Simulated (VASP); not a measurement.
Input of a VASP 6.6.1 run:

Contents of INCAR:

```
PREC     = Accurate       # precision mode
ENCUT    = 520            # plane-wave cutoff, eV
EDIFF    = 1E-6           # SCF threshold, eV
ISMEAR   = 0              # smearing method
SIGMA    = 0.15           # smearing width, eV
LREAL    = F              # projectors in reciprocal space
LASPH    = T              # aspherical terms in the spheres
NELM     = 100            # most SCF steps
ALGO     = Fast           # electronic algorithm
ISIF     = 2              # what is computed and relaxed
LWAVE    = F              # write WAVECAR
LCHARG   = F              # write CHGCAR
GGA      = CA             # functional
NBANDS   = 12             # bands
```

Contents of KPOINTS:

```
regular mesh
0
Gamma
  30 30 30
```

Contents of POSCAR:

```
Zn
1.0
   -2.2133630248      1.5809735891      1.5809735891
    1.5809735891     -2.2133630248      1.5809735891
    1.5809735891      1.5809735891     -2.2133630248
Zn
1
Direct
    0.0000000000      0.0000000000      0.0000000000
```

Potentials or basis: VASP PAW LDA potentials, release 64 (Zn).

Run with:

```sh
$ cat potpaw_LDA.64/Zn/POTCAR > POTCAR
$ mpirun -np 1 vasp_std > vasp.out
```

(1) What does it give for the band gap on the k mesh?

(2) Estimate the pressure.

## Answers

(1) zero (bands 6 and 7 overlap by 10.54 eV).

(2) 147.5 GPa.

Caveat: atoms lie so close that the PAW spheres overlap strongly, which falsifies energies and pressures; the cell stands under pressure.

Time and hardware: a run of the LDA single point behind this took 2.1 min on one MPI rank of Intel Xeon 6975P-C (Granite Rapids). The host was shared with other jobs.
